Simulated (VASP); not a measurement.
Wanted: the native input for a VASP 6.6.1 run.

| Item | Value |
| --- | --- |
| Task | single point |
| Functional | PBE |
| Potentials or basis | VASP PAW PBE potentials, release 64 (Ho_3, O), 4f in core |
| Cutoff | 600 eV |
| k mesh | 4 × 4 × 2 |
| Occupations | gaussian, width 0.2 eV |
| Spin | no spin polarisation |
| Dipole correction | no |
| Further INCAR settings | ALGO = Normal; EDIFF = 1e-06; NBANDS = 33 |

The structure of Ho2O lies in POSCAR:

```
Ho2O
1.0
    6.2467118169      0.0000000000      0.0000000000
   -3.1233559084      5.4098111235      0.0000000000
    0.0000000000      0.0000000000      7.3398479093
Ho O
4 2
Direct
    0.3333333333      0.6666666667      0.7304633512
    0.3333333333      0.6666666667      0.2695366488
    0.6666666667      0.3333333333      0.2695366488
    0.6666666667      0.3333333333      0.7304633512
    0.3333333333      0.6666666667      0.0000000000
    0.6666666667      0.3333333333      0.0000000000
```

The cell was generated, and may not be a known phase.

One way to write it, as run:

INCAR

```
PREC = Accurate
ENCUT = 600
EDIFF = 1E-6
ISMEAR = 0
SIGMA = 0.2
LREAL = False
LASPH = True
NELM = 200
ALGO = Normal
ISIF = 2
LWAVE = False
LCHARG = False
GGA = PE
NBANDS = 33
GGA_COMPAT = False
LMAXMIX = 6
```

KPOINTS

```
Automatic mesh
0
Gamma
  4 4 2
```

Potentials or basis: VASP PAW PBE potentials, release 64 (Ho_3, O), 4f in core.

Run with:

```sh
$ cat potpaw_PBE.64/Ho_3/POTCAR potpaw_PBE.64/O/POTCAR > POTCAR
$ mpirun -np 1 vasp_std > vasp.out
```

It gave:

```yaml
Pressure: 0.7 GPa
Largest_force: 0.358 eV/Å
Band_gap_on_the_k_mesh: zero (bands 24 and 25 overlap by 0.21 eV)
```

Caveat: the k points lie up to 0.43 Å⁻¹ apart; spin-orbit coupling is left out, which moves the levels of the heavy elements; the 4f electrons are frozen in the core, so they carry no moment and show no levels; the run has no spin polarisation.

Run time: 2.9 min on 1 thread of Intel(R) Xeon(R) 6975P-C (Granite Rapids), with other jobs on the host, peak memory 0.4 GiB.
